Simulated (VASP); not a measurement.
H16C13S10: single point with PBE+D3(BJ)

H16C13S10:

```xyz
39
Lattice="8.7171 0.0000 0.0000 0.0000 8.7171 0.0000 0.0000 0.0000 8.7171" Properties=species:S:1:pos:R:3 pbc="T T T"
C     2.7318    7.9748    6.2813
C     2.0620    8.8723    5.5020
C    -0.8737    3.1446    1.3106
C     0.4520    3.0380    1.4802
C    -0.2655    7.1701    7.8933
C    -0.0509    8.4193    8.2871
C     5.6327    6.5643    1.2233
C     5.0019    6.4961    0.0656
C     4.4510    1.6973    1.8896
C     1.4329    3.6529    6.2579
C     6.9344    0.3105    5.2442
C     2.1788    5.8092    3.1243
C     5.9760    4.8423    5.8254
H     2.7242    8.0966    7.3283
H     3.1714    7.1568    5.8103
H     1.5727    9.6888    6.1200
H     2.1023    8.9214    4.3449
H    -1.1331    3.2229    0.2987
H    -1.5624    3.2126    2.1396
H     1.2481    3.2746    0.7507
H     0.9355    2.8787    2.4230
H    -0.0606    6.8676    6.8732
H    -0.7242    6.3303    8.4584
H     0.5484    9.0811    7.6970
H    -0.5054    8.8042    9.1640
H     6.6618    6.7266    1.2811
H     5.0858    6.5652    2.2139
H     5.5164    6.6065   -0.8869
H     3.8882    6.4886    0.0269
S     4.1669    1.7245    3.4470
S     4.3783    1.5057    0.3496
S     2.6149    3.7019    7.2850
S     0.2963    3.2612    5.3028
S     6.0075    0.5494    6.3953
S     7.9420    0.2032    4.0715
S     1.0837    6.6891    2.5822
S     3.4266    4.9052    3.5177
S     5.9310    3.6848    6.8971
S     6.1625    6.0289    4.8054
```

```yaml
Program: VASP 6.6.1
Task: single point
Functional: PBE
Dispersion: D3(BJ)
Potentials_or_basis: VASP PAW PBE potentials, release 64 (C, H, S)
Cutoff: 520 eV
k_mesh: 1 × 1 × 1
Occupations: fermi-dirac, width 0.05 eV
Spin: no spin polarisation
Dipole_correction: no
Further_INCAR_settings: LREAL = Auto; ALGO = Normal; EDIFF = 1e-06; NBANDS = 89
```

```json
{
 "Pressure": "0.9 GPa",
 "Largest force": "3.843 eV/Å",
 "Band gap on the k mesh": "2.90 eV",
 "Dispersion energy per atom": "-0.087 eV"
}
```

Forces on the atoms (eV/Å):
```
C   -1.552  1.965 -2.156
C    0.585  0.450  0.607
C    1.980 -0.077  0.630
C    0.424  0.537  0.234
C   -0.355 -1.101 -0.283
C   -0.186 -0.777 -0.054
C   -1.798  0.134  1.503
C   -1.300  0.451 -0.371
C   -1.094 -0.406  1.207
C    0.992 -0.612  0.899
C    1.574 -0.018 -2.022
C    3.089 -2.154  0.766
C    0.492  0.014  0.157
H   -0.006 -0.147  1.266
H    1.142 -1.569 -0.452
H    0.407 -0.545 -1.386
H   -0.259 -0.214  2.053
H   -1.220  0.488 -1.335
H   -0.379 -0.410  0.033
H   -0.729 -0.540 -0.463
H   -0.040 -0.012  1.071
H    0.716 -0.097 -0.243
H   -0.072  0.879  0.002
H   -0.012  0.579 -0.466
H   -0.013  0.405  1.196
H    1.802  0.060  0.138
H    0.498 -0.124 -1.115
H    0.078 -0.109 -0.050
H    0.694 -0.288 -0.037
S    0.762  0.072 -0.986
S    0.314  0.141 -0.102
S   -0.260  0.579 -0.237
S   -0.864  0.369 -0.740
S   -1.983  0.130  2.273
S    0.172 -0.138 -0.483
S   -1.945  1.389 -0.816
S   -1.410  0.708 -0.140
S   -0.125  0.704 -0.880
S   -0.121 -0.718  0.786
```

Stress tensor (GPa, compression positive):
```
 1.57 -0.50 -0.02
-0.50  0.24  0.60
-0.02  0.60  1.01
```

Levels at points of the mesh, in eV from the valence-band top:
```tsv
k point	band 60	band 61	band 62	band 63	band 64	band 65	band 66	band 67	band 68	band 69
(0.00, 0.00, 0.00)	-0.41	-0.38	-0.26	-0.08	0.00	2.90	2.91	3.03	3.21	3.43
```

It took 2.6 min on 1 thread of Intel(R) Xeon(R) Processor (Emerald Rapids) (shared host), peak memory 0.64 GiB.

Caveat: the k points lie up to 0.72 Å⁻¹ apart; the atoms stand as in a frame of molecular dynamics.
